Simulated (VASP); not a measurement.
## BeSe: band structure with TB-mBJ

BeSe:

```
Se Be
1.0
     0.00000    2.53500    2.53500
     2.53500    0.00000    2.53500
     2.53500    2.53500    0.00000
Se Be
1 1
Cartesian
  3.8025 3.8025 3.8025
  0.0000 0.0000 0.0000
```

| Quantity | Value |
| --- | --- |
| Program | VASP 6.6.1 |
| Task | band structure |
| Functional | TB-mBJ |
| Potentials or basis | VASP PAW PBE potentials, release 64 (Se, Be) |
| Cutoff | 500 eV |
| k mesh | 12 × 12 × 12 |
| Occupations | gaussian, width 0.03 eV |
| Spin | no spin polarisation |
| Tolerance level | screening |
| Purpose | bands |
| Route | KPOINTS_OPT |
| Further INCAR settings | ALGO = Normal; EDIFF = 1e-07; NBANDS = 26 |

* Band gap on the k mesh: 3.50 eV (least direct gap 5.83 eV)
* Band gap along the path: 3.49 eV (least direct gap 5.78 eV)

Levels at the corners of the path, in eV from the valence-band top:
```
point  band 2  band 3  band 4  band 5  band 6  band 7
    Γ    0.00    0.00    0.00    5.83    5.83    5.83
    X   -5.08   -2.62   -2.62    3.49    4.83   13.33
    X   -5.08   -2.62   -2.62    3.49    4.83   13.33
    W   -4.41   -3.76   -3.20    6.88    8.11    8.41
    W   -4.41   -3.76   -3.20    6.88    8.11    8.41
    K   -4.65   -3.95   -2.18    4.56    7.60   10.90
    K   -4.65   -3.95   -2.18    4.56    7.60   10.90
    Γ    0.00    0.00    0.00    5.83    5.83    5.83
    Γ    0.00    0.00    0.00    5.83    5.83    5.83
    L   -5.67   -1.05   -1.05    5.33    6.74    6.74
    L   -5.67   -1.05   -1.05    5.33    6.74    6.74
    U   -4.65   -3.95   -2.18    4.56    7.60   10.90
    U   -4.65   -3.95   -2.18    4.56    7.60   10.90
    W   -4.41   -3.76   -3.20    6.88    8.11    8.41
    W   -4.41   -3.76   -3.20    6.88    8.11    8.41
    L   -5.67   -1.05   -1.05    5.33    6.74    6.74
    L   -5.67   -1.05   -1.05    5.33    6.74    6.74
    K   -4.65   -3.95   -2.18    4.56    7.60   10.90
    U   -4.65   -3.95   -2.18    4.56    7.60   10.90
    X   -5.08   -2.62   -2.62    3.49    4.83   13.33
```

It took 2.6 min on 1 thread of Intel(R) Xeon(R) 6975P-C (Granite Rapids) (shared host), peak memory 0.22 GiB.
